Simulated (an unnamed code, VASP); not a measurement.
# SiC12 in VASP and in the unnamed code

Contents of INCAR:

```
  PREC = Accurate
  ENCUT = 520
  EDIFF = 1E-6
  ISMEAR = 0
  SIGMA = 0.05
  LREAL = F
  LASPH = T
  NELM = 150
  ALGO = Normal
  ISIF = 2
  LWAVE = F
  LCHARG = T
  ISPIN = 2
  MAGMOM = 0 0 0 0 0 0 0 0 0 0 0 0 2
  LORBIT = 11
  LDIPOL = T
  IDIPOL = 3
  DIPOL = 0.5 0.5 0.309
  GGA = PE
  IVDW = 12
  LVHAR = T
  LVACPOTAV = T
  NBANDS = 42
  KPAR = 4
```

File KPOINTS:

```
regular mesh
0
Gamma
  6 8 1
```

Contents of POSCAR:

```
SiC12
1.0
    4.9311586499      0.0000000000      0.0000000000
   -1.2327896625      3.3947778379      0.0000000000
    0.0000000000      0.0000000000     22.3359273566
C Si
12 1
Direct
    0.2500000000      0.0000000000      0.1790836770
    0.7500000000      0.0000000000      0.1790836770
    0.0000000000      0.0000000000      0.2109204464
    0.5000000000      0.0000000000      0.2109204464
    0.0000000000      0.0000000000      0.2746309355
    0.5000000000      0.0000000000      0.2746309355
    0.2500000000      0.0000000000      0.3057016522
    0.7500000000      0.0000000000      0.3057016522
    0.2500000000      0.0000000000      0.3723849422
    0.7500000000      0.0000000000      0.3723849422
    0.0000000000      0.0000000000      0.4000696821
    0.5000000000      0.0000000000      0.4000696821
    0.2500000000      0.5000000000      0.5254282560
```

Input for the unnamed code:

```yaml
crystal:
  lattice:
    - [4.9311586499, 0.0, 0.0]
    - [-1.2327896625, 3.3947778379, 0.0]
    - [0.0, 0.0, 22.3359273566]
  atoms:
    - { symbol: C, position: [0.25, 0.0, 0.179083677] }
    - { symbol: C, position: [0.75, 0.0, 0.179083677] }
    - { symbol: C, position: [0.0, 0.0, 0.2109204464] }
    - { symbol: C, position: [0.5, 0.0, 0.2109204464] }
    - { symbol: C, position: [0.0, 0.0, 0.2746309355] }
    - { symbol: C, position: [0.5, 0.0, 0.2746309355] }
    - { symbol: C, position: [0.25, 0.0, 0.3057016522] }
    - { symbol: C, position: [0.75, 0.0, 0.3057016522] }
    - { symbol: C, position: [0.25, 0.0, 0.3723849422] }
    - { symbol: C, position: [0.75, 0.0, 0.3723849422] }
    - { symbol: C, position: [0.0, 0.0, 0.4000696821] }
    - { symbol: C, position: [0.5, 0.0, 0.4000696821] }
    - { symbol: Si, position: [0.25, 0.5, 0.525428256], spin: 2.0 }
basis:
  ecutwfc: 420
kpoints:
  mp_grid: { grid: [6, 8, 1] }
hamiltonian:
  xc: pbe
  pseudopotentials: { kind: paw, paw: { folder: soft_1 } }
  dispersion: d3bj
scf:
  occupations: { method: gaussian, width: 0.05 }
output:
  forces: true
  eigenvalues: true
  populations: true
magnetization:
  spin_polarized: true
efield:
  axis: 3
  dipole_correction: true
  ramp_width: 0.04
```

Alike in both runs: task single point; functional PBE; dispersion D3(BJ); k mesh 6 × 8 × 1; occupations gaussian, width 0.05 eV; collinear spin.

|  | VASP | unnamed code |
| --- | --- | --- |
| version | VASP 6.6.1 | unnamed code |
| potentials or method | VASP PAW PBE potentials, release 64 (C, Si) | scalar-relativistic, plane waves, PAW |
| plane-wave cutoff (eV) | 520 | 420 |
| valence electrons in the cell | 52 | 52 |

|  | VASP | unnamed code | unnamed code less VASP |
| --- | --- | --- | --- |
| gap on the k mesh at the Fermi level (eV) | none | none | - |
| rms of the force components (eV/Å) | 1.048 | 1.208 | +0.1599 |
| net moment per atom (μB) | 0.10 | 0.16 | +0.064 |
| size of the moment on the site where the two differ most (μB) | 0.03 | 0.43 | +0.400 |
| work function, face that differs most (eV) | 6.34 | 5.28 | -1.063 |

Site moments also hang on the region over which each program counts them. Atom by atom the forces differ by 0.333 eV/Å (rms over components). A gap of «none» marks a metal or a gap that the smearing closes.

Time and hardware:

|  | VASP | unnamed code |
| --- | --- | --- |
| wall time | not given | 91 s |
| run on | 4 cores (one MPI rank each) | 2 threads |
| processor | virtual AMD Turin | Intel Xeon Platinum 8488C (Sapphire Rapids) |
| launch command | `mpirun -np 4 vasp_std > vasp.out` | `dft run input.yaml --threads 2 --pin off --max-ram 6144MiB --backend cpu --events-out ev --progress --plain --runs-dir out` |

Each run was timed once on a host shared with other jobs, which can slow it. A run may also have computed things that aren't shown. The unnamed code was a development build. These times show the scale of the cost.
